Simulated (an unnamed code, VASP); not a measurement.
## Two plane-wave programs on Na2F

The input INCAR:

```
SYSTEM = Na2F
  PREC = Accurate
  ENCUT = 600
  EDIFF = 1E-6
  ISMEAR = 0
  SIGMA = 0.1
  LREAL = .FALSE.
  LASPH = .TRUE.
  NELM = 60
  ALGO = Normal
  ISIF = 3
  LWAVE = .FALSE.
  LCHARG = .FALSE.
  GGA = PE
  IBRION = 2
  NSW = 100
  EDIFFG = -0.01
```

File KPOINTS:

```
regular mesh
0
G
  14 14 10
  0 0 0
```

The input POSCAR:

```
Na2F
1.0
    3.3734618920      0.0000000000      0.0000000000
    0.0000000000      3.3734618920      0.0000000000
    0.0000000000      0.0000000000      5.3129848203
Na F
2 1
Direct
    0.0000000000      0.0000000000      0.0000000000
    0.5000000000      0.5000000000      0.5000000000
    0.0000000000      0.0000000000      0.5000000000
```

Input for the unnamed code:

```yaml
crystal:
  lattice:
    - [3.373461892, 0.0, 0.0]
    - [0.0, 3.373461892, 0.0]
    - [0.0, 0.0, 5.3129848203]
  atoms:
    - { symbol: Na, position: [0.0, 0.0, 0.0] }
    - { symbol: Na, position: [0.5, 0.5, 0.5] }
    - { symbol: F, position: [0.0, 0.0, 0.5] }
basis:
  ecutwfc: 420
kpoints:
  mp_grid: { grid: [14, 14, 10] }
hamiltonian:
  xc: pbe
scf:
  occupations: { method: gaussian, width: 0.1 }
output:
  forces: true
  stress: true
  eigenvalues: true
  write_density: true
  write_potential: true
  elf: true
  volumetric_format: npy
relax:
  adjacent_minimum: "off"
  f_tol: 0.01
  max_steps: 80
  cell: { stress_tol: 0.05 }
```

Change from the starting cell: ordered vacancies on the anion sites of rock salt (P4/mmm, No. 123).

Alike in both runs: task relaxation of cell and atoms; functional PBE; k mesh 14 × 14 × 10; occupations gaussian, width 0.1 eV; no spin polarisation.

|  | VASP | unnamed code |
| --- | --- | --- |
| version | VASP 6.6.1 | unnamed code |
| potentials or method | VASP PAW PBE potentials, release 64 (Na_pv, F) | scalar-relativistic, plane waves, PAW |
| plane-wave cutoff (eV) | 600 | 420 |
| valence electrons in the cell | 21 | 25 |

The unnamed code gave:

| Item | Value |
| --- | --- |
| gap on the k mesh at the Fermi level, each at its own relaxed structure (eV) | none |
| relaxed volume (Å³/atom) | 20.15 |
| relaxed length of the cell vector where the two differ most in proportion (Å) | 3.373 |

Problem. What did VASP give for the same quantities?

Solution. gap on the k mesh at the Fermi level, each at its own relaxed structure (eV): none; relaxed volume (Å³/atom): 20.12; relaxed length of the cell vector where the two differ most in proportion (Å): 3.372.

A gap of «none» marks a metal or a gap that the smearing closes. VASP's potentials hold 21 valence electrons a cell and the unnamed code's 25, so a difference there can come from the potentials and not from the codes.

How long it took:

- unnamed code: 25 s of wall time on 1 thread of an Arm Neoverse V1, started by `dft run input.yaml --threads 1 --pin off --max-ram 2048MiB --backend cpu --events-out ev --progress --plain --runs-dir out`.

Each run was timed once on a host shared with other jobs, which can slow it. The unnamed code's time covers its whole relaxation, of 2 steps. The unnamed code was a development build.
